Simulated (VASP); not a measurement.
# Li16H (a cell with a defect) in VASP: a series of runs, part 2 of 2

VASP 6.6.1. The steps go on from the part before.

## (3) Single point, r2SCAN

POSCAR

```
Li16H
1.0
    6.9800000000      0.0000000000      0.0000000000
    0.0000000000      6.9800000000      0.0000000000
    0.0000000000      0.0000000000      6.9800000000
Li H
16 1
Direct
   -0.0292406877      0.0374068768      0.0351862464
    0.5294555874     -0.0279226361     -0.0427650430
    0.0042550143      0.4737535817     -0.0315472779
   -0.0008595989     -0.0082234957      0.4931375358
    0.2595558739      0.2413467049      0.2280659026
    0.4727507163      0.4525501433     -0.0132808023
    0.4947707736      0.0336532951      0.4880945559
    0.7530515759      0.2565329513      0.2392979943
   -0.0056590258      0.4852435530      0.4842120344
    0.2438681948      0.7560171920      0.2633237822
    0.2294699140      0.2044985673      0.7910601719
    0.4935386819      0.4945272206      0.5433094556
    0.7887965616      0.7489255014      0.2304297994
    0.7594985673      0.2498997135      0.7590257880
    0.2458022923      0.7975358166      0.7887965616
    0.7712607450      0.8039541547      0.7587535817
   -0.0453295129      0.1239684814      0.7103724928
```

INCAR.step1

```
PREC = Accurate ; ENCUT = 520
ISMEAR = -1 ; SIGMA = 0.05
LREAL = Auto ; LASPH = T
NELM = 60 ; NBANDS = 38
GGA = PE ; ALGO = Normal
EDIFF = 1E-4 ; LWAVE = T
LCHARG = F
```

INCAR.step2

```
PREC = Accurate ; ENCUT = 520
EDIFF = 1E-7 ; ISMEAR = -1
SIGMA = 0.05 ; LREAL = Auto
LASPH = T ; NELM = 60
ALGO = Normal ; ISIF = 2
LWAVE = F ; LCHARG = F
METAGGA = R2SCAN ; LMIXTAU = T
NBANDS = 38 ; ISTART = 1
```

KPOINTS

```
Automatic mesh
0
Gamma
  2 2 2
```

Potentials or basis: VASP PAW PBE potentials, release 64 (Li_sv, H).

On the command line:

```bash
cat potpaw_PBE.64/Li_sv/POTCAR potpaw_PBE.64/H/POTCAR > POTCAR
cp INCAR.step1 INCAR
mpirun -np 1 vasp_std > vasp.out
cp INCAR.step2 INCAR
mpirun -np 1 vasp_std > vasp.out
```

OUTCAR:

```text
PREC = Accurate
   ENCUT = 520
   EDIFF = 1E-7
   ISMEAR = -1
   LREAL = Auto
   LASPH = T
   NELM = 60
   ISIF = 2
   METAGGA = R2SCAN
   ISTART = 1

 ion  position               nearest neighbor table
   1  0.971  0.037  0.035-   8 2.58
   2  0.529  0.972  0.957-  16 2.48
   3  0.004  0.474  0.968-
   4  0.999  0.992  0.493-
   5  0.260  0.241  0.228-
   6  0.473  0.453  0.987-
   7  0.495  0.034  0.488-
   8  0.753  0.257  0.239-   1 2.58
   9  0.994  0.485  0.484-
  10  0.244  0.756  0.263-
  11  0.229  0.204  0.791-
  12  0.494  0.495  0.543-
  13  0.789  0.749  0.230-
  14  0.759  0.250  0.759-  17 1.66
  15  0.246  0.798  0.789-
  16  0.771  0.804  0.759-   2 2.48
  17  0.955  0.124  0.710-  14 1.66

  LATTYP: Found a simple cubic cell.
 ALAT       =     6.9800000000

  Lattice vectors:

 A1 = (   6.9800000000,   0.0000000000,   0.0000000000)
 A2 = (   0.0000000000,   6.9800000000,   0.0000000000)
 A3 = (   0.0000000000,   0.0000000000,   6.9800000000)

Analysis of symmetry for initial positions (statically):
=====================================================================
 Subroutine PRICEL returns:
 Original cell was already a primitive cell.

 Routine SETGRP: Setting up the symmetry group for a
 simple cubic supercell.

 Subroutine GETGRP returns: Found  1 space group operations
 (whereof  1 operations were pure point group operations)
 out of a pool of 48 trial point group operations.

The static configuration has the point symmetry C_1 .

Analysis of symmetry for dynamics (positions and initial velocities):
=====================================================================
 Subroutine PRICEL returns:
 Original cell was already a primitive cell.

 Routine SETGRP: Setting up the symmetry group for a
 simple cubic supercell.

 Subroutine GETGRP returns: Found  1 space group operations
 (whereof  1 operations were pure point group operations)
 out of a pool of 48 trial point group operations.

The dynamic configuration has the point symmetry C_1 .

 Subroutine INISYM returns: Found  1 space group operations
 (whereof  1 operations are pure point group operations),
 and found     1 'primitive' translations

----------------------------------------------------------------------------------------

                                     Primitive cell

  volume of cell :     340.0684

  direct lattice vectors                    reciprocal lattice vectors
     6.980000000  0.000000000  0.000000000     0.143266476  0.000000000  0.000000000
     0.000000000  6.980000000  0.000000000     0.000000000  0.143266476  0.000000000
     0.000000000  0.000000000  6.980000000     0.000000000  0.000000000  0.143266476

  length of vectors
     6.980000000  6.980000000  6.980000000     0.143266476  0.143266476  0.143266476

  position of ions in fractional coordinates (direct lattice)
     0.970759312  0.037406877  0.035186246
     0.529455587  0.972077364  0.957234957
     0.004255014  0.473753582  0.968452722
     0.999140401  0.991776504  0.493137536
     0.259555874  0.241346705  0.228065903
[... 58 lines left out ...]

 Following reciprocal coordinates:
            Coordinates               Weight
  0.000000  0.000000  0.000000      1.000000
  0.500000  0.000000  0.000000      1.000000
  0.000000  0.500000  0.000000      1.000000
  0.000000  0.000000  0.500000      1.000000
  0.500000  0.500000  0.000000      1.000000
  0.000000  0.500000  0.500000      1.000000
  0.500000  0.000000  0.500000      1.000000
  0.500000  0.500000  0.500000      1.000000
   k-points           NKPTS =      8   k-points in BZ     NKDIM =      8   number of bands    NBANDS=     38
   number of dos      NEDOS =    301   number of ions     NIONS =     17
   total plane-waves  NPLWV = 157464
   dimension x,y,z NGX =    54 NGY =   54 NGZ =   54
   dimension x,y,z NGXF=   108 NGYF=  108 NGZF=  108
   ions per type =              16   1
   NGX,Y,Z   is equivalent  to a cutoff of  12.86, 12.86, 12.86 a.u.
   NGXF,Y,Z  is equivalent  to a cutoff of  25.72, 25.72, 25.72 a.u.
 SYSTEM =  unknown system
   PREC   = accura    normal or accurate (medium, high low for compatibility)
   ISTART =      1    job   : 0-new  1-cont  2-samecut
   ICHARG =      0    charge: 1-file 2-atom 10-const
   ISPIN  =      1    spin polarized calculation?
   LNONCOLLINEAR =      F non collinear calculations
   LSORBIT =      F    spin-orbit coupling
   LASPH  =      T    aspherical Exc in radial PAW
   ENCUT  =  520.0 eV  38.22 Ry    6.18 a.u.  12.98 12.98 12.98*2*pi/ulx,y,z
   NELM   =     60;   NELMIN=  2; NELMDL=  0     # of ELM steps
   EDIFF  = 0.1E-06   stopping-criterion for ELM
   LREAL  =      T    real-space projection
   EDIFFG = 0.1E-05   stopping-criterion for IOM
   NSW    =      0    number of steps for IOM
   IBRION =     -1    ionic relax: 0-MD 1-quasi-New 2-CG
   NFREE  =      0    steps in history (QN), initial steepest desc. (CG)
   ISIF   =      2    stress and relaxation
   ISYM   =      2    0-nonsym 1-usesym 2-fastsym
   POTIM  = 0.5000    time-step for ionic-motion
   TEBEG  =    0.0;   TEEND  =   0.0 temperature during run
   PSTRESS=    0.0 pullay stress
   NELECT =      49.0000    total number of electrons
   NUPDOWN=      -1.0000    fix difference up-down
   EMIN   =  10.00;   EMAX   =-10.00  energy-range for DOS
   EFERMI =   0.00;   METHOD = LEGACY
   ISMEAR =    -1;   SIGMA  =   0.05  broadening in eV -4-tet -1-fermi 0-gaus
   EFERMI_NEDOS =   21; number of points for ismear=-14 and -15
   IALGO  =     38    algorithm
   IMIX   =      4    mixing-type and parameters
     AMIX     =   0.40;   BMIX     =  1.00
     AMIX_MAG =   1.60;   BMIX_MAG =  1.00
  volume/ion in A,a.u.               =      20.00       134.99
  Fermi-wavevector in a.u.,A,eV,Ry     =   0.858258  1.621873 10.022155  0.736608
  Thomas-Fermi vector in A             =   1.975436
   LORBIT       =      0    0 simple, 1 ext, 2 COOP (PROOUT), +10 PAW based schemes
   METAGGA = R2SCAN    functional components
   LHFCALC =     F    Hartree Fock is set to
   AEXX    =    0.0000 exact exchange contribution
   IVDW    =     0    specifies the selected vdW correction
   LEPSILON=     F    determine dielectric tensor
   LRPA    =     F    only Hartree local field effects (RPA)
 non-spin polarized calculation
  energy-cutoff  :      520.00
  volume of cell :      340.07
 maximum number of plane-waves:      9124
 NGX is ok and might be reduce to    54

 number of electron      48.9999997 magnetization

 Free energy of the ion-electron system (eV)
  ---------------------------------------------------
  ext. energy  EPLUGINS =         0.00000000
  ---------------------------------------------------
  free energy    TOTEN  =       -40.80941015 eV

  energy without entropy =      -40.73782463  energy(sigma->0) =      -40.77361739

 E-fermi :   0.4411     XC(G=0):  -7.3586

 val. band max:        0.4405875347   @ k =   0.0000   0.5000   0.5000
 cond. band min:       0.4561771753   @ k =   0.5000   0.0000   0.5000
 fundamental gap:      0.0155896407
 Fermi energy:         0.4410986742

 k-point     1 :       0.0000    0.0000    0.0000
  band No.  band energies     occupation
      1     -48.0438      2.00000
      2     -48.0168      2.00000
      3     -47.9890      2.00000
      4     -47.8740      2.00000
      5     -47.8316      2.00000
      6     -47.8006      2.00000
[... 301 lines left out ...]
     35       3.4928      0.00000
     36       3.5123      0.00000
 [bands above 36 left out]

------------------------ aborting loop because EDIFF is reached ----------------------------------------

  FORCE on cell =-STRESS in cart. coord.  units (eV):
  Direction    XX          YY          ZZ          XY          YZ          ZX
  --------------------------------------------------------------------------------------
  -------------------------------------------------------------------------------------
  Total        0.2503812     -0.5567322     -0.3657536     -0.7684518      0.4683960     -0.6726621
  in kB        1.1796305     -2.6229538     -1.7231893     -3.6204366      2.2067719     -3.1691391
  external PRESSURE =      -1.0555042 kB  Pullay stress =       0.0000000 kB

 VOLUME and BASIS-vectors are now :
 -----------------------------------------------------------------------------
  energy-cutoff  :      520.00
  volume of cell :      340.07
      direct lattice vectors                 reciprocal lattice vectors
     6.980000000  0.000000000  0.000000000     0.143266476  0.000000000  0.000000000
     0.000000000  6.980000000  0.000000000     0.000000000  0.143266476  0.000000000
     0.000000000  0.000000000  6.980000000     0.000000000  0.000000000  0.143266476

 POSITION                                       TOTAL-FORCE (eV/Angst)
 -----------------------------------------------------------------------------------
      6.77590      0.26110      0.24560         0.219686     -0.062223     -0.353691
      3.69560      6.78510      6.68150        -0.212975      0.357333      0.702120
      0.02970      3.30680      6.75980        -0.004258      0.454223      0.134992
      6.97400      6.92260      3.44210         0.002675      0.321026      0.036911
      1.81170      1.68460      1.59190        -0.089154     -0.069196      0.126495
      3.29980      3.15880      6.88730         0.282474      0.331828      0.028452
[... 9 lines left out ...]
      5.38340      5.61160      5.29610         0.309939     -0.408450     -0.331775
      6.66360      0.86530      4.95840         0.655885     -0.375495      0.367903
 -----------------------------------------------------------------------------------
    total drift:                                0.022716      0.084084      0.077517

  FREE ENERGIE OF THE ION-ELECTRON SYSTEM (eV)
  ---------------------------------------------------
  free  energy   TOTEN  =       -40.8094101536 eV

  energy  without entropy=      -40.7378246324  energy(sigma->0) =      -40.77361739
```

It took 17 min on 1 thread of Intel Xeon 8259CL, shared host; peak memory 0.44 GiB.

What came out:

```
Free energy            : -40.8094 eV
Largest force          : 0.841 eV/Å
Band gap on the k mesh : zero (an odd number of electrons rules out a gap without spin polarisation)
```

Forces in eV/Å, atoms in the order of the input:
```
Li   0.220 -0.062 -0.354
Li  -0.213  0.357  0.702
Li  -0.004  0.454  0.135
Li   0.003  0.321  0.037
Li  -0.089 -0.069  0.126
Li   0.282  0.332  0.028
Li   0.100 -0.148  0.053
Li  -0.246  0.036  0.036
Li   0.238 -0.076  0.264
Li   0.145 -0.018 -0.261
Li  -0.259 -0.028 -0.523
Li  -0.023  0.165 -0.106
Li  -0.439 -0.157  0.002
Li  -0.455  0.085 -0.044
Li  -0.227 -0.408 -0.134
Li   0.310 -0.408 -0.332
H    0.656 -0.375  0.368
```

Caveat: the k points lie up to 0.45 Å⁻¹ apart, too coarse for converged energies and pressures of a metal; the cutoff is under 1.25 times the usual one of these potentials, so pressure, stress and relaxed cells hold a basis-set (Pulay) error; the atoms stand as in a frame of molecular dynamics; the PAW data sets were made with another functional, which shifts forces and pressure a little.

## (4) Single point, r2SCAN

POSCAR

```
Li16H
1.0
    6.9800000000      0.0000000000      0.0000000000
    0.0000000000      6.9800000000      0.0000000000
    0.0000000000      0.0000000000      6.9800000000
Li H
16 1
Direct
   -0.0368911175      0.0292836676      0.0347134670
    0.5228080229     -0.0188681948     -0.0522779370
    0.0075501433      0.4799140401     -0.0337106017
   -0.0047277937      0.0003438395      0.4956446991
    0.2608739255      0.2342693410      0.2231805158
    0.4727793696      0.4511318052     -0.0114183381
    0.4979226361      0.0402865330      0.4912320917
    0.7518481375      0.2605444126      0.2468481375
   -0.0119914040      0.4806017192      0.4791833811
    0.2525358166      0.7455300860      0.2616618911
    0.2145558739      0.1958882521      0.7911891117
    0.4948997135      0.4933237822      0.5455300860
    0.7985386819      0.7457449857      0.2329369628
    0.7729942693      0.2547707736      0.7643696275
    0.2472206304      0.8005300860      0.7903581662
    0.7705444126      0.8088681948      0.7568767908
   -0.0533810888      0.1072492837      0.7020630372
```

INCAR.step1

```
SYSTEM = Li16H
PREC     = Accurate       ! precision mode
ENCUT    = 520            ! plane-wave cutoff, eV
ISMEAR   = -1             ! smearing method
SIGMA    = 0.05           ! smearing width, eV
LREAL    = Auto         
LASPH    = .True.         ! aspherical terms in the spheres
NELM     = 100            ! most SCF steps
NBANDS   = 38             ! bands
GGA      = PE             ! functional
ALGO     = Normal         ! electronic algorithm
EDIFF    = 1E-4           ! SCF threshold, eV
LWAVE    = .True.         ! write WAVECAR
LCHARG   = .False.        ! write CHGCAR
```

INCAR.step2

```
SYSTEM = Li16H
PREC     = Accurate       ! precision mode
ENCUT    = 520            ! plane-wave cutoff, eV
EDIFF    = 1E-7           ! SCF threshold, eV
ISMEAR   = -1             ! smearing method
SIGMA    = 0.05           ! smearing width, eV
LREAL    = Auto         
LASPH    = .True.         ! aspherical terms in the spheres
NELM     = 100            ! most SCF steps
ALGO     = Normal         ! electronic algorithm
ISIF     = 2              ! what is computed and relaxed
LWAVE    = .False.        ! write WAVECAR
LCHARG   = .False.        ! write CHGCAR
METAGGA  = R2SCAN         ! meta-GGA
LMIXTAU  = .True.       
NBANDS   = 38             ! bands
ISTART   = 1
```

KPOINTS

```
Automatic mesh
0
Gamma
  2 2 2
  0 0 0
```

On the command line:

```bash
cat potpaw_PBE.64/Li_sv/POTCAR potpaw_PBE.64/H/POTCAR > POTCAR
cp INCAR.step1 INCAR
mpirun -np 1 vasp_std > vasp.out
cp INCAR.step2 INCAR
mpirun -np 1 vasp_std > vasp.out
```

Wall time 18 min (1 thread of Intel Xeon 8259CL, shared host); peak memory 0.44 GiB.

Results (log left out):

- Free energy: -40.6777 eV
- Largest force: 0.940 eV/Å
- Band gap on the k mesh: zero (an odd number of electrons rules out a gap without spin polarisation)

Forces on the atoms (eV/Å):
```
Li   0.295  0.060 -0.250
Li  -0.157  0.357  0.736
Li   0.003  0.400  0.237
Li   0.184  0.001 -0.413
Li  -0.150 -0.051  0.196
Li   0.299  0.283 -0.055
Li   0.045 -0.166  0.033
Li  -0.198  0.044 -0.108
Li   0.302 -0.053  0.276
Li   0.121  0.086 -0.167
Li  -0.102  0.125 -0.536
Li  -0.090  0.129 -0.052
Li  -0.540 -0.154  0.002
Li  -0.484  0.131 -0.100
Li  -0.323 -0.512 -0.198
Li   0.321 -0.374 -0.353
H    0.474 -0.306  0.752
```

Levels at points of the mesh, in eV from the Fermi level:
```csv
k point,band 22,band 23,band 24,band 25,band 26,band 27
"(0.00, 0.00, 0.00)",-1.09,-1.01,-0.13,0.37,0.40,0.42
"(0.50, 0.00, 0.00)",-0.57,-0.55,-0.49,-0.42,-0.34,0.62
"(0.00, 0.50, 0.00)",-0.64,-0.55,-0.43,-0.42,-0.33,0.60
"(0.00, 0.00, 0.50)",-0.59,-0.56,-0.49,-0.43,-0.41,0.76
"(0.50, 0.50, 0.00)",-0.25,-0.12,-0.03,0.11,0.18,0.39
"(0.00, 0.50, 0.50)",-0.17,0.00,0.03,0.10,0.20,0.26
"(0.50, 0.00, 0.50)",-0.22,-0.08,0.01,0.13,0.16,0.25
"(0.50, 0.50, 0.50)",-1.71,-1.65,-1.53,0.43,2.06,2.32
```

Caveat: the k points lie up to 0.45 Å⁻¹ apart, too coarse for converged energies and pressures of a metal; the cutoff is under 1.25 times the usual one of these potentials, so pressure, stress and relaxed cells hold a basis-set (Pulay) error; the atoms stand as in a frame of molecular dynamics; the PAW data sets were made with another functional, which shifts forces and pressure a little.

## (5) Summary

| cell | gap on the mesh (eV) | largest force (eV/Å) |
| --- | --- | --- |
| as given, atomic positions A | none | 0.79 |
| as given, atomic positions B | none | 0.84 |
| as given, atomic positions C | none | 0.94 |

Alike in all rows: task single point; level r2SCAN; potentials or basis VASP PAW PBE potentials, release 64 (Li_sv, H); no spin polarisation; k mesh 2 × 2 × 2; cutoff (eV) 520; smearing fermi-dirac 0.05 eV.

Caveats: all runs use coarse meshes; the cutoff is under 1.25 times the usual one of these potentials, so pressure, stress and relaxed cells hold a basis-set (Pulay) error; the atoms stand as in a frame of molecular dynamics; the PAW data sets were made with another functional, which shifts forces and pressure a little.

Absolute energies hang on the potentials; compare differences alone.
